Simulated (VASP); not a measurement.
Runs of VASP 6.6.1 on CaF2. The structure is that of space group R3m (No. 160), or close to it. The cells are those of the table. 

```csv
cell,smearing,gap on the mesh (eV),largest force (eV/Å)
"a = 3.862, b = 3.862, c = 8.560 Å, angles 63.2, 63.2, 60.0°, 6 atoms",methfessel-paxton 0.1 eV,(a),2.27
"a = 3.862, b = 3.862, c = 11.230 Å, angles 69.9, 69.9, 60.0°, 6 atoms",methfessel-paxton 0.1 eV,none,3.55
"a = 3.862, b = 3.862, c = 9.428 Å, angles 65.8, 65.8, 60.0°, 6 atoms",methfessel-paxton 0.0846 eV,0.64,3.54
"a = 3.862, b = 3.862, c = 8.138 Å, angles 61.7, 61.7, 60.0°, 6 atoms",methfessel-paxton 0.1 eV,5.95,1.49
```

Alike in all rows: task single point; level PBEsol; potentials or basis VASP PAW PBE potentials, release 64 (Ca_sv, F); no spin polarisation; k mesh 4 × 4 × 4; cutoff (eV) 520.

Fill in the values left out.

(a) 4.14.

Caveats: all runs use coarse meshes; the PAW data sets were made with another functional, which shifts forces and pressure a little; semilocal functionals underestimate gaps, and a narrow one can read as zero (at least some runs).

A k mesh can miss the band edges.

A gap of «none» marks levels without a gap at the run's occupations.

Timing: 4 timed runs behind this (PBEsol single point; inputs of 6 atoms) took 2.2 to 4.2 min of wall time each, on one MPI rank of Intel Xeon 8259CL. Launch command: `mpirun -np 1 vasp_std > vasp.out`. The hosts were shared, so the times are rough.
